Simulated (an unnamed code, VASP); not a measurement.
## ZnS in VASP and in the unnamed code

File INCAR:

```
PREC     = Accurate       # precision mode
ENCUT    = 520            # plane-wave cutoff, eV
EDIFF    = 1E-6           # SCF threshold, eV
ISMEAR   = 0              # smearing method
SIGMA    = 0.02           # smearing width, eV
LREAL    = False          # projectors in reciprocal space
LASPH    = True           # aspherical terms in the spheres
NELM     = 100            # most SCF steps
ALGO     = Normal         # electronic algorithm
ISIF     = 2              # what is computed and relaxed
LWAVE    = False          # write WAVECAR
LCHARG   = False          # write CHGCAR
GGA      = PE             # functional
NBANDS   = 26             # bands
```

Contents of KPOINTS:

```
Automatic mesh
0
Gamma
  12 12 6
```

POSCAR

```
ZnS
1.0
    3.6978867017      0.0000000000      0.0000000000
   -1.8489433508      3.2024638239      0.0000000000
    0.0000000000      0.0000000000      6.0910652417
Zn S
2 2
Direct
    0.3333333333      0.6666666667      0.0009626737
    0.6666666667      0.3333333333      0.5009626737
    0.3333333333      0.6666666667      0.3740373263
    0.6666666667      0.3333333333      0.8740373263
```

Input for the unnamed code:

```yaml
crystal:
  lattice:
    - [3.6978867017, 0.0, 0.0]
    - [-1.8489433508, 3.2024638239, 0.0]
    - [0.0, 0.0, 6.0910652417]
  atoms:
    - { symbol: Zn, position: [0.3333333333, 0.6666666667, 0.0009626737] }
    - { symbol: Zn, position: [0.6666666667, 0.3333333333, 0.5009626737] }
    - { symbol: S, position: [0.3333333333, 0.6666666667, 0.3740373263] }
    - { symbol: S, position: [0.6666666667, 0.3333333333, 0.8740373263] }
basis:
  ecutwfc: 420
kpoints:
  mp_grid: { grid: [12, 12, 6] }
  band_path: { path: [VBM, CBM], npoints: 2 }
hamiltonian:
  xc: pbe
scf:
  occupations: { method: gaussian, width: 0.02 }
output:
  forces: true
  stress: true
  eigenvalues: true
checkpoint:
  read: start.run
  write: ck
  compress: false
  write_wavefunctions: false
  write_every: 100000
```

Alike in both runs: task single point; functional PBE; k mesh 12 × 12 × 6; occupations gaussian, width 0.02 eV; no spin polarisation.

```csv
,VASP,unnamed code
version,VASP 6.6.1,unnamed code
potentials or method,"VASP PAW PBE potentials, release 64 (Zn, S)","scalar-relativistic, plane waves, PAW"
plane-wave cutoff (eV),520,420
valence electrons in the cell,36,36
```

```tsv
	VASP	unnamed code	unnamed code less VASP
gap on the k mesh at the Fermi level (eV)	2.59	2.58	-0.011
least direct gap on the mesh (eV)	2.59	2.58	-0.011
pressure (GPa)	10.2	10.0	-0.22
rms of the force components (eV/Å)	0.004	0.004	-0.0005
```

Atom by atom the forces differ by 0.000 eV/Å (rms over components). The functional is the same, so the differences come from potentials, cutoffs and numerics.

Run times:

|  | VASP | unnamed code |
| --- | --- | --- |
| wall time | not given | 7.4 s |
| run on | 1 core | 1 thread |
| processor | AMD EPYC 9R45 (Zen 5) | Intel Xeon 6975P-C (Granite Rapids) |
| launch command | `mpirun -np 1 vasp_std > vasp.out` | `dft run input.yaml --threads 1 --pin off --max-ram 2560MiB --backend cpu --events-out ev --progress --plain --runs-dir out` |

Each time is that of a single run on a host shared with other jobs, which can slow it. A run may also have computed things that aren't shown. The unnamed code was a development build. These times show the scale of the cost.
